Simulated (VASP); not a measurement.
# SiGe3 (P4/mmm) in VASP: relaxation of cell and atoms with PBE

Aim: the relaxation of cell and atoms of SiGe3 with PBE.

All numbers are computed with VASP 6.6.1; they aren't measurements. Logs are shortened: lines on timing, memory, paths and dates and some standing lists are left out, and cuts for length are marked.

## Step 1: The cell of the first run

Symmetry: P4/mmm, No. 123, tetragonal system. Conventional cell: a = 2.954 Å, b = 2.954 Å, c = 8.570 Å, α = 90.00°, β = 90.00°, γ = 90.00°. Within 3.7 Å of Si (site symmetry 4/mmm) lie 8 Ge at 2.82 Å and 4 Si at 2.95 Å. Within 3.8 Å of Ge (site symmetry 4mm) lie 4 Si at 2.82 Å and 9 Ge at 2.95 to 3.79 Å. Within 3.9 Å of Ge (site symmetry 4/mmm) lie 12 Ge at 2.95 to 3.17 Å.

## Step 2: Relaxation of cell and atoms, PBE

File INCAR:

```
ALGO = Normal
EDIFF = 1E-6
EDIFFG = -0.01
ENCUT = 600
GGA = PE
IBRION = 2
ISIF = 3
ISMEAR = 0
LASPH = True
LCHARG = False
LREAL = False
LWAVE = False
NELM = 60
NSW = 100
PREC = Accurate
SIGMA = 0.1
```

File KPOINTS:

```
k-points
0
Gamma
  16 16 6
```

File POSCAR:

```
SiGe3
1.0
    2.9537293233      0.0000000000      0.0000000000
    0.0000000000      2.9537293233      0.0000000000
    0.0000000000      0.0000000000      8.5704173566
Si Ge
1 3
Direct
    0.5000000000      0.5000000000      0.5000000000
    0.0000000000      0.0000000000      0.7209969490
    0.5000000000      0.5000000000      0.0000000000
    0.0000000000      0.0000000000      0.2790030510
```

Potentials or basis: VASP PAW PBE potentials, release 64 (Si, Ge_d).

Command:

```sh
$ cat potpaw_PBE.64/Si/POTCAR potpaw_PBE.64/Ge_d/POTCAR > POTCAR
$ mpirun -np 1 vasp_std > vasp.out
```

OUTCAR:

```text
EDIFF = 1E-6
   EDIFFG = -0.01
   ENCUT = 600
   GGA = PE
   IBRION = 2
   ISIF = 3
   ISMEAR = 0
   LASPH = True
   LREAL = False
   NELM = 60
   NSW = 100
   PREC = Accurate

 ion  position               nearest neighbor table
   1  0.500  0.500  0.500-   2 2.82   4 2.82   2 2.82   4 2.82   2 2.82   4 2.82   2 2.82   4 2.82

   2  0.000  0.000  0.721-   1 2.82   1 2.82   1 2.82   1 2.82
   3  0.500  0.500  0.000-
   4  0.000  0.000  0.279-   1 2.82   1 2.82   1 2.82   1 2.82

  LATTYP: Found a simple tetragonal cell.
 ALAT       =     2.9537293233
 C/A-ratio  =     2.9015581384

  Lattice vectors:

 A1 = (   2.9537293233,   0.0000000000,   0.0000000000)
 A2 = (   0.0000000000,   2.9537293233,   0.0000000000)
 A3 = (   0.0000000000,   0.0000000000,   8.5704173566)

Analysis of symmetry for initial positions (statically):
=====================================================================
 Subroutine PRICEL returns:
 Original cell was already a primitive cell.

 Routine SETGRP: Setting up the symmetry group for a
 simple tetragonal supercell.

 Subroutine GETGRP returns: Found 16 space group operations
 (whereof 16 operations were pure point group operations)
 out of a pool of 16 trial point group operations.

The static configuration has the point symmetry D_4h.

Analysis of symmetry for dynamics (positions and initial velocities):
=====================================================================
 Subroutine PRICEL returns:
 Original cell was already a primitive cell.

 Routine SETGRP: Setting up the symmetry group for a
 simple tetragonal supercell.

 Subroutine GETGRP returns: Found 16 space group operations
 (whereof 16 operations were pure point group operations)
 out of a pool of 16 trial point group operations.

The dynamic configuration has the point symmetry D_4h.

 Subroutine INISYM returns: Found 16 space group operations
 (whereof 16 operations are pure point group operations),
 and found     1 'primitive' translations

----------------------------------------------------------------------------------------

                                     Primitive cell

  volume of cell :      74.7728

  direct lattice vectors                    reciprocal lattice vectors
     2.953729323  0.000000000  0.000000000     0.338555057  0.000000000  0.000000000
     0.000000000  2.953729323  0.000000000     0.000000000  0.338555057  0.000000000
     0.000000000  0.000000000  8.570417357     0.000000000  0.000000000  0.116680432

  length of vectors
     2.953729323  2.953729323  8.570417357     0.338555057  0.338555057  0.116680432

  position of ions in fractional coordinates (direct lattice)
     0.500000000  0.500000000  0.500000000
     0.000000000  0.000000000  0.720996949
     0.500000000  0.500000000  0.000000000
     0.000000000  0.000000000  0.279003051

  ion indices of the primitive-cell ions
   primitive index   ion index
                 1           1
                 2           2
                 3           3
                 4           4

----------------------------------------------------------------------------------------

 KPOINTS: k-points

Automatic generation of k-mesh.
 Grid dimensions read from file:
 generate k-points for:   16   16    6

 Generating k-lattice:

  Cartesian coordinates                     Fractional coordinates (reciprocal lattice)
     0.021159691  0.000000000  0.000000000     0.062500000  0.000000000  0.000000000
     0.000000000  0.021159691  0.000000000     0.000000000  0.062500000  0.000000000
     0.000000000  0.000000000  0.019446739     0.000000000  0.000000000  0.166666667

  Length of vectors
     0.021159691  0.021159691  0.019446739

  Shift w.r.t. Gamma in fractional coordinates (k-lattice)
     0.000000000  0.000000000  0.000000000

 Subroutine IBZKPT returns following result:
 ===========================================

 Found    180 irreducible k-points:

 Following reciprocal coordinates:
            Coordinates               Weight
  0.000000  0.000000  0.000000      1.000000
  0.062500  0.000000  0.000000      4.000000
  0.125000  0.000000  0.000000      4.000000
  0.187500  0.000000  0.000000      4.000000
  0.250000  0.000000  0.000000      4.000000
  0.312500  0.000000  0.000000      4.000000
[... 16 lines left out ...]
  0.437500  0.125000  0.000000      8.000000
  0.500000  0.125000  0.000000      4.000000
 [... further k-points ...]
   k-points           NKPTS =    180   k-points in BZ     NKDIM =    180   number of bands    NBANDS=     27
   number of dos      NEDOS =    301   number of ions     NIONS =      4
   total plane-waves  NPLWV =  40320
   dimension x,y,z NGX =    24 NGY =   24 NGZ =   70
   dimension x,y,z NGXF=    48 NGYF=   48 NGZF=  140
   ions per type =               1   3
   NGX,Y,Z   is equivalent  to a cutoff of  13.51, 13.51, 13.58 a.u.
   NGXF,Y,Z  is equivalent  to a cutoff of  27.02, 27.02, 27.16 a.u.
 SYSTEM =  unknown system
   PREC   = accura    normal or accurate (medium, high low for compatibility)
   ISTART =      0    job   : 0-new  1-cont  2-samecut
   ICHARG =      2    charge: 1-file 2-atom 10-const
   ISPIN  =      1    spin polarized calculation?
   LNONCOLLINEAR =      F non collinear calculations
   LSORBIT =      F    spin-orbit coupling
   LASPH  =      T    aspherical Exc in radial PAW
   ENCUT  =  600.0 eV  44.10 Ry    6.64 a.u.   5.90  5.90 17.12*2*pi/ulx,y,z
   NELM   =     60;   NELMIN=  2; NELMDL= -5     # of ELM steps
   EDIFF  = 0.1E-05   stopping-criterion for ELM
   LREAL  =      F    real-space projection
   EDIFFG = -.1E-01   stopping-criterion for IOM
   NSW    =    100    number of steps for IOM
   IBRION =      2    ionic relax: 0-MD 1-quasi-New 2-CG
   NFREE  =      1    steps in history (QN), initial steepest desc. (CG)
   ISIF   =      3    stress and relaxation
   ISYM   =      2    0-nonsym 1-usesym 2-fastsym
   POTIM  = 0.5000    time-step for ionic-motion
   TEBEG  =    0.0;   TEEND  =   0.0 temperature during run
   PSTRESS=    0.0 pullay stress
   NELECT =      46.0000    total number of electrons
   NUPDOWN=      -1.0000    fix difference up-down
   EMIN   =  10.00;   EMAX   =-10.00  energy-range for DOS
   EFERMI =   0.00;   METHOD = LEGACY
   ISMEAR =     0;   SIGMA  =   0.10  broadening in eV -4-tet -1-fermi 0-gaus
   EFERMI_NEDOS =   21; number of points for ismear=-14 and -15
   IALGO  =     38    algorithm
   IMIX   =      4    mixing-type and parameters
     AMIX     =   0.40;   BMIX     =  1.00
     AMIX_MAG =   1.60;   BMIX_MAG =  1.00
  volume/ion in A,a.u.               =      18.69       126.15
  Fermi-wavevector in a.u.,A,eV,Ry     =   1.392343  2.631147 26.376524  1.938620
  Thomas-Fermi vector in A             =   2.516095
   LORBIT       =      0    0 simple, 1 ext, 2 COOP (PROOUT), +10 PAW based schemes
   GGA     = PE    functional components
   LHFCALC =     F    Hartree Fock is set to
   AEXX    =    0.0000 exact exchange contribution
   IVDW    =     0    specifies the selected vdW correction
   LEPSILON=     F    determine dielectric tensor
   LRPA    =     F    only Hartree local field effects (RPA)
 conjugate gradient relaxation of ions
 non-spin polarized calculation
 Gauss-broadening in eV      SIGMA  =   0.10
  energy-cutoff  :      600.00
  volume of cell :       74.77
 maximum number of plane-waves:      2536
 NGX is ok and might be reduce to    24

--------------------------------------- Ionic step        1  -------------------------------------------

 number of electron      46.0000025 magnetization

 Free energy of the ion-electron system (eV)
  ---------------------------------------------------
  ext. energy  EPLUGINS =         0.00000000
  ---------------------------------------------------
  free energy    TOTEN  =       -17.26739039 eV

  energy without entropy =      -17.25521494  energy(sigma->0) =      -17.26130266

------------------------ aborting loop because EDIFF is reached ----------------------------------------

  FORCE on cell =-STRESS in cart. coord.  units (eV):
  Direction    XX          YY          ZZ          XY          YZ          ZX
  --------------------------------------------------------------------------------------
  -------------------------------------------------------------------------------------
  Total        0.0123647      0.0123647     -0.1589664      0.0000000     -0.0000000      0.0000000
  in kB        0.2649418      0.2649418     -3.4062199      0.0000000     -0.0000000      0.0000000
  external PRESSURE =      -0.9587787 kB  Pullay stress =       0.0000000 kB
[... 95 lines left out ...]
  FREE ENERGIE OF THE ION-ELECTRON SYSTEM (eV)
  ---------------------------------------------------
  free  energy   TOTEN  =       -17.2861723291 eV

  energy  without entropy=      -17.2752298199  energy(sigma->0) =      -17.28070107

[... ionic steps 4 to 9 ...]

--------------------------------------- Ionic step       10  -------------------------------------------

 number of electron      46.0000009 magnetization

------------------------ aborting loop because EDIFF is reached ----------------------------------------

  FORCE on cell =-STRESS in cart. coord.  units (eV):
  Direction    XX          YY          ZZ          XY          YZ          ZX
  --------------------------------------------------------------------------------------
  -------------------------------------------------------------------------------------
  Total        0.2245895      0.2245895      0.2107530      0.0000000      0.0000000      0.0000000
  in kB        4.8748680      4.8748680      4.5745381      0.0000000      0.0000000      0.0000000
  external PRESSURE =       4.7747581 kB  Pullay stress =       0.0000000 kB
[... 61 lines left out ...]
  energy  without entropy=      -17.2843243586  energy(sigma->0) =      -17.28895105

--------------------------------------- Ionic step       12  -------------------------------------------

 number of electron      46.0000009 magnetization

 Free energy of the ion-electron system (eV)
  ---------------------------------------------------
  ext. energy  EPLUGINS =         0.00000000
  ---------------------------------------------------
  free energy    TOTEN  =       -17.29357900 eV

  energy without entropy =      -17.28432697  energy(sigma->0) =      -17.28895299

 E-fermi :   7.1358     XC(G=0): -11.1038

 val. band max:        7.1345980080   @ k =   0.2500   0.1875   0.3333
 cond. band min:       7.1499274164   @ k =   0.3750   0.2500   0.0000
 fundamental gap:      0.0153294084
 Fermi energy:         7.1357549746

 k-point     1 :       0.0000    0.0000    0.0000
  band No.  band energies     occupation
      1     -17.7091      2.00000
      2     -17.7026      2.00000
      3     -17.6723      2.00000
      4     -17.6644      2.00000
      5     -17.6473      2.00000
      6     -17.6311      2.00000
[... 709 lines left out ...]
     26      10.9732      0.00000
     27      11.1832      0.00000

 [... further k-points ...]

------------------------ aborting loop because EDIFF is reached ----------------------------------------

  FORCE on cell =-STRESS in cart. coord.  units (eV):
  Direction    XX          YY          ZZ          XY          YZ          ZX
  --------------------------------------------------------------------------------------
  -------------------------------------------------------------------------------------
  Total        0.0379194      0.0379194      0.0190247      0.0000000     -0.0000000      0.0000000
  in kB        0.8226212      0.8226212      0.4127210      0.0000000     -0.0000000      0.0000000
  external PRESSURE =       0.6859878 kB  Pullay stress =       0.0000000 kB
[... 19 lines left out ...]
  FREE ENERGIE OF THE ION-ELECTRON SYSTEM (eV)
  ---------------------------------------------------
  free  energy   TOTEN  =       -17.2935790039 eV

  energy  without entropy=      -17.2843269668  energy(sigma->0) =      -17.28895299

 reached required accuracy - stopping structural energy minimisation
```

It took 74 min on 1 thread of AMD EPYC 7R13, shared host; peak memory 0.44 GiB.

What came out:

```
Free energy                           : -17.2936 eV
Relaxed volume                        : 18.46 Å³/atom
Relaxed cell                          : a = 2.959 Å, b = 2.959 Å, c = 8.437 Å, α = 90.00°, β = 90.00°, γ = 90.00°
Space group after relaxing (to 0.1 Å) : P4/mmm (No. 123)
Energy gained by relaxing             : 6.5 meV/atom
Ionic steps                           : 12
Pressure after relaxing               : 0.1 GPa
```

Forces on the atoms (eV/Å):
```
Si   0.000  0.000  0.000
Ge   0.000  0.000  0.003
Ge   0.000  0.000  0.000
Ge   0.000  0.000 -0.003
```

Step by step:
```tsv
step	energy change (eV)	largest force (eV/Å)	pressure (GPa)	volume (Å³)
1	0.0000	0.2400	-0.10	74.77
2	-0.0057	0.2161	-0.37	74.65
3	-0.0188	0.1378	-0.14	74.29
4	-0.0251	0.0493	0.30	73.56
5	-0.0261	0.0080	0.23	73.77
6	-0.0253	0.0092	-0.38	74.45
7	-0.0261	0.0023	-0.13	74.03
8	-0.0262	0.0036	-0.19	73.95
9	-0.0262	0.0058	-0.12	73.86
10	-0.0262	0.0091	0.48	73.81
11	-0.0262	0.0040	0.08	73.85
12	-0.0262	0.0030	0.07	73.85
```

Final structure:
```
CELL_PARAMETERS angstrom
2.95863 0.00000 0.00000
0.00000 2.95863 0.00000
0.00000 0.00000 8.43706
ATOMIC_POSITIONS crystal
Si 0.50000 0.50000 0.50000
Ge 0.00000 0.00000 0.73223
Ge 0.50000 0.50000 0.00000
Ge 0.00000 0.00000 0.26777
```

Caveat: the highest band is partly filled, so the run has too few bands.
